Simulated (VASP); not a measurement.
# Sn (P6/mmm) in VASP: a series of runs

Sn is run at these levels: PBEsol; tasks: single point, relaxation of cell and atoms.

Program: VASP 6.6.1. These are calculated values, not measurements. Logs are shortened: lines on timing, memory, paths and dates and some standing lists are left out, and cuts for length are marked.

### Step 1. The cell of the first run

The structure is hexagonal, space group P6/mmm (No. 191). Conventional cell: a = 5.310 Å, b = 5.310 Å, c = 3.235 Å, α = 90.00°, β = 90.00°, γ = 120.00°. Sn (site symmetry 6/mmm) has 14 Sn at 3.23 to 3.47 Å within 4.3 Å. Within 4.0 Å of Sn (site symmetry -6m2) lie 11 Sn at 3.07 to 3.47 Å.

This isn't the form of Sn at room conditions, which is tetragonal (white tin).

### Step 2. Single point, PBEsol

INCAR

```
PREC     = Accurate       # precision mode
ENCUT    = 520            # plane-wave cutoff, eV
EDIFF    = 1E-6           # SCF threshold, eV
ISMEAR   = -1             # smearing method
SIGMA    = 0.1            # smearing width, eV
LREAL    = F              # projectors in reciprocal space
LASPH    = T              # aspherical terms in the spheres
NELM     = 100            # most SCF steps
ALGO     = Normal         # electronic algorithm
ISIF     = 2              # what is computed and relaxed
LWAVE    = F              # write WAVECAR
LCHARG   = F              # write CHGCAR
GGA      = PS             # functional
NBANDS   = 28             # bands
```

KPOINTS

```
regular mesh
0
Gamma
  9 9 13
```

POSCAR

```
Sn
1.0
    5.3101979245      0.0000000000      0.0000000000
   -2.6550989623      4.5987663018      0.0000000000
    0.0000000000      0.0000000000      3.2349435723
Sn
3
Direct
    0.0000000000      1.0000000000      0.0000000000
    0.3333333333      0.6666666667      0.5000000000
    0.6666666667      0.3333333333      0.5000000000
```

Potentials or basis: VASP PAW PBE potentials, release 64 (Sn_d).

Launch:

```console
cat potpaw_PBE.64/Sn_d/POTCAR > POTCAR
mpirun -np 1 vasp_std > vasp.out
```

OUTCAR:

```text
PREC = Accurate
   ENCUT = 520
   EDIFF = 1E-6
   ISMEAR = -1
   LREAL = F
   LASPH = T
   NELM = 100
   ISIF = 2
   GGA = PS

 ion  position               nearest neighbor table
   1  0.000  0.000  0.000-   2 3.47   3 3.47   2 3.47   3 3.47   3 3.47   3 3.47   2 3.47   2 3.47
                             3 3.47   3 3.47   2 3.47   2 3.47
   2  0.333  0.667  0.500-   3 3.07   3 3.07   3 3.07   1 3.47   1 3.47   1 3.47   1 3.47   1 3.47
                             1 3.47
   3  0.667  0.333  0.500-   2 3.07   2 3.07   2 3.07   1 3.47   1 3.47   1 3.47   1 3.47   1 3.47
                             1 3.47

  LATTYP: Found a hexagonal cell.
 ALAT       =     5.3101979245
 C/A-ratio  =     0.6091945382

  Lattice vectors:

 A1 = (   5.3101979245,   0.0000000000,   0.0000000000)
 A2 = (  -2.6550989623,   4.5987663018,   0.0000000000)
 A3 = (   0.0000000000,   0.0000000000,   3.2349435723)

Analysis of symmetry for initial positions (statically):
=====================================================================
 Subroutine PRICEL returns:
 Original cell was already a primitive cell.

 Routine SETGRP: Setting up the symmetry group for a
 hexagonal supercell.

 Subroutine GETGRP returns: Found 24 space group operations
 (whereof 24 operations were pure point group operations)
 out of a pool of 24 trial point group operations.

The static configuration has the point symmetry D_6h.

Analysis of symmetry for dynamics (positions and initial velocities):
=====================================================================
 Subroutine PRICEL returns:
 Original cell was already a primitive cell.

 Routine SETGRP: Setting up the symmetry group for a
 hexagonal supercell.

 Subroutine GETGRP returns: Found 24 space group operations
 (whereof 24 operations were pure point group operations)
 out of a pool of 24 trial point group operations.

The dynamic configuration has the point symmetry D_6h.

 Subroutine INISYM returns: Found 24 space group operations
 (whereof 24 operations are pure point group operations),
 and found     1 'primitive' translations

----------------------------------------------------------------------------------------

                                     Primitive cell

  volume of cell :      78.9985

  direct lattice vectors                    reciprocal lattice vectors
     5.310197924  0.000000000  0.000000000     0.188316898  0.108724812  0.000000000
    -2.655098962  4.598766302  0.000000000     0.000000000  0.217449623  0.000000000
     0.000000000  0.000000000  3.234943572     0.000000000  0.000000000  0.309124403

  length of vectors
     5.310197924  5.310197925  3.234943572     0.217449623  0.217449623  0.309124403

  position of ions in fractional coordinates (direct lattice)
     0.000000000  0.000000000  0.000000000
     0.333333333  0.666666667  0.500000000
     0.666666667  0.333333333  0.500000000

  ion indices of the primitive-cell ions
   primitive index   ion index
                 1           1
                 2           2
                 3           3

----------------------------------------------------------------------------------------

 KPOINTS: regular mesh

Automatic generation of k-mesh.
 Grid dimensions read from file:
 generate k-points for:    9    9   13

 Generating k-lattice:

  Cartesian coordinates                     Fractional coordinates (reciprocal lattice)
     0.020924100  0.012080535  0.000000000     0.111111111  0.000000000  0.000000000
     0.000000000  0.024161069  0.000000000     0.000000000  0.111111111  0.000000000
     0.000000000  0.000000000  0.023778800     0.000000000  0.000000000  0.076923077

  Length of vectors
     0.024161069  0.024161069  0.023778800

  Shift w.r.t. Gamma in fractional coordinates (k-lattice)
     0.000000000  0.000000000  0.000000000

 Subroutine IBZKPT returns following result:
 ===========================================

 Found     84 irreducible k-points:

 Following reciprocal coordinates:
            Coordinates               Weight
  0.000000  0.000000  0.000000      1.000000
  0.111111 -0.000000  0.000000      6.000000
  0.222222 -0.000000  0.000000      6.000000
  0.333333 -0.000000  0.000000      6.000000
  0.444444 -0.000000  0.000000      6.000000
  0.111111  0.111111  0.000000      6.000000
[... 16 lines left out ...]
  0.333333  0.222222  0.076923     24.000000
  0.333333  0.333333  0.076923      4.000000
 [... further k-points ...]
   k-points           NKPTS =     84   k-points in BZ     NKDIM =     84   number of bands    NBANDS=     28
   number of dos      NEDOS =    301   number of ions     NIONS =      3
   total plane-waves  NPLWV =  38400
   dimension x,y,z NGX =    40 NGY =   40 NGZ =   24
   dimension x,y,z NGXF=    80 NGYF=   80 NGZF=   48
   ions per type =               3
   NGX,Y,Z   is equivalent  to a cutoff of  12.52, 12.52, 12.33 a.u.
   NGXF,Y,Z  is equivalent  to a cutoff of  25.05, 25.05, 24.67 a.u.
 SYSTEM =  unknown system
   PREC   = accura    normal or accurate (medium, high low for compatibility)
   ISTART =      0    job   : 0-new  1-cont  2-samecut
   ICHARG =      2    charge: 1-file 2-atom 10-const
   ISPIN  =      1    spin polarized calculation?
   LNONCOLLINEAR =      F non collinear calculations
   LSORBIT =      F    spin-orbit coupling
   LASPH  =      T    aspherical Exc in radial PAW
   ENCUT  =  520.0 eV  38.22 Ry    6.18 a.u.   9.87  9.87  6.01*2*pi/ulx,y,z
   NELM   =    100;   NELMIN=  2; NELMDL= -5     # of ELM steps
   EDIFF  = 0.1E-05   stopping-criterion for ELM
   LREAL  =      F    real-space projection
   EDIFFG = 0.1E-04   stopping-criterion for IOM
   NSW    =      0    number of steps for IOM
   IBRION =     -1    ionic relax: 0-MD 1-quasi-New 2-CG
   NFREE  =      0    steps in history (QN), initial steepest desc. (CG)
   ISIF   =      2    stress and relaxation
   ISYM   =      2    0-nonsym 1-usesym 2-fastsym
   POTIM  = 0.5000    time-step for ionic-motion
   TEBEG  =    0.0;   TEEND  =   0.0 temperature during run
   PSTRESS=    0.0 pullay stress
   NELECT =      42.0000    total number of electrons
   NUPDOWN=      -1.0000    fix difference up-down
   EMIN   =  10.00;   EMAX   =-10.00  energy-range for DOS
   EFERMI =   0.00;   METHOD = LEGACY
   ISMEAR =    -1;   SIGMA  =   0.10  broadening in eV -4-tet -1-fermi 0-gaus
   EFERMI_NEDOS =   21; number of points for ismear=-14 and -15
   IALGO  =     38    algorithm
   IMIX   =      4    mixing-type and parameters
     AMIX     =   0.40;   BMIX     =  1.00
     AMIX_MAG =   1.60;   BMIX_MAG =  1.00
  volume/ion in A,a.u.               =      26.33       177.70
  Fermi-wavevector in a.u.,A,eV,Ry     =   1.326228  2.506208 23.931041  1.758882
  Thomas-Fermi vector in A             =   2.455631
   LORBIT       =      0    0 simple, 1 ext, 2 COOP (PROOUT), +10 PAW based schemes
   GGA     = PS    functional components
   LHFCALC =     F    Hartree Fock is set to
   AEXX    =    0.0000 exact exchange contribution
   IVDW    =     0    specifies the selected vdW correction
   LEPSILON=     F    determine dielectric tensor
   LRPA    =     F    only Hartree local field effects (RPA)
 non-spin polarized calculation
  energy-cutoff  :      520.00
  volume of cell :       79.00
 maximum number of plane-waves:      2150
 NGX is ok and might be reduce to    40

 number of electron      42.0000013 magnetization

 Free energy of the ion-electron system (eV)
  ---------------------------------------------------
  ext. energy  EPLUGINS =         0.00000000
  ---------------------------------------------------
  free energy    TOTEN  =       -12.72343037 eV

  energy without entropy =      -12.68272772  energy(sigma->0) =      -12.70307905

 E-fermi :   8.3299     XC(G=0): -10.6466

 val. band max:        8.3188243101   @ k =   0.1111   0.1111   0.4615
 cond. band min:       8.3984732145   @ k =   0.2222   0.2222   0.3077
 fundamental gap:      0.0796489044
 Fermi energy:         8.3299392277

 k-point     1 :       0.0000    0.0000    0.0000
  band No.  band energies     occupation
      1     -13.2745      2.00000
      2     -13.1760      2.00000
      3     -13.1760      2.00000
      4     -13.1720      2.00000
      5     -13.1277      2.00000
      6     -13.1277      2.00000
[... 20 lines left out ...]
     27      16.6244      0.00000
     28      16.7116      0.00000

 k-point     2 :       0.1111   -0.0000    0.0000
  band No.  band energies     occupation
      1     -13.2732      2.00000
      2     -13.1771      2.00000
      3     -13.1770      2.00000
      4     -13.1712      2.00000
      5     -13.1289      2.00000
      6     -13.1277      2.00000
[... 20 lines left out ...]
     27      16.3509      0.00000
     28      16.4839      0.00000

 k-point     3 :       0.2222   -0.0000    0.0000
  band No.  band energies     occupation
      1     -13.2702      2.00000
      2     -13.1840      2.00000
      3     -13.1797      2.00000
      4     -13.1668      2.00000
      5     -13.1319      2.00000
      6     -13.1270      2.00000
[... 20 lines left out ...]
     27      15.6110      0.00000
     28      16.0956      0.00000

 k-point     4 :       0.3333   -0.0000    0.0000
  band No.  band energies     occupation
      1     -13.2667      2.00000
      2     -13.1963      2.00000
      3     -13.1825      2.00000
      4     -13.1614      2.00000
      5     -13.1352      2.00000
      6     -13.1275      2.00000
[... 578 lines left out ...]
     27      14.6724      0.00000
     28      16.9365      0.00000

 k-point    23 :       0.3333    0.2222    0.0769
  band No.  band energies     occupation
      1     -13.2523      2.00000
      2     -13.1993      2.00000
      3     -13.1936      2.00000
      4     -13.1564      2.00000
      5     -13.1395      2.00000
      6     -13.1347      2.00000
[... 20 lines left out ...]
     27      13.9601      0.00000
     28      17.0520      0.00000

 k-point    24 :       0.3333    0.3333    0.0769
  band No.  band energies     occupation
      1     -13.2520      2.00000
      2     -13.1976      2.00000
      3     -13.1976      2.00000
      4     -13.1608      2.00000
      5     -13.1344      2.00000
      6     -13.1344      2.00000
[... 20 lines left out ...]
     27      13.7296      0.00000
     28      16.9966      0.00000

 [... further k-points ...]

------------------------ aborting loop because EDIFF is reached ----------------------------------------

  FORCE on cell =-STRESS in cart. coord.  units (eV):
  Direction    XX          YY          ZZ          XY          YZ          ZX
  --------------------------------------------------------------------------------------
  -------------------------------------------------------------------------------------
  Total        0.4305051      0.4305051     -0.7706224     -0.0000000      0.0000000      0.0000000
  in kB        8.7311229      8.7311229    -15.6290815     -0.0000000      0.0000000      0.0000000
  external PRESSURE =       0.6110547 kB  Pullay stress =       0.0000000 kB

 VOLUME and BASIS-vectors are now :
 -----------------------------------------------------------------------------
  energy-cutoff  :      520.00
  volume of cell :       79.00
      direct lattice vectors                 reciprocal lattice vectors
     5.310197924  0.000000000  0.000000000     0.188316898  0.108724812  0.000000000
    -2.655098962  4.598766302  0.000000000     0.000000000  0.217449623  0.000000000
     0.000000000  0.000000000  3.234943572     0.000000000  0.000000000  0.309124403

 POSITION                                       TOTAL-FORCE (eV/Angst)
 -----------------------------------------------------------------------------------
      0.00000      0.00000      0.00000        -0.000000      0.000000      0.000000
     -0.00000      3.06584      1.61747         0.000000      0.000000      0.000000
      2.65510      1.53292      1.61747        -0.000000     -0.000000      0.000000
 -----------------------------------------------------------------------------------
    total drift:                               -0.000000      0.000000      0.000000

  FREE ENERGIE OF THE ION-ELECTRON SYSTEM (eV)
  ---------------------------------------------------
  free  energy   TOTEN  =       -12.7234303739 eV

  energy  without entropy=      -12.6827277203  energy(sigma->0) =      -12.70307905
```

Run time: 75 s. Hardware: 1 thread of Intel Xeon Platinum 8488C (Sapphire Rapids), shared host; peak memory 0.27 GiB.

Results:

```yaml
Free_energy: -12.7234 eV
Pressure: 0.1 GPa
Band_gap_on_the_k_mesh: zero (bands 21 and 22 overlap by 4.93 eV)
```

Stress tensor (GPa, compression positive):
```
 0.87  0.00  0.00
 0.00  0.87  0.00
 0.00  0.00 -1.56
```

Caveat: the PAW data sets were made with another functional, which shifts forces and pressure a little; spin-orbit coupling is left out, which moves the levels of the heavy elements.

(Part 1 of 2 ends here.)

The gap in the log of VASP goes by the Fermi energy; the results here count the filled bands.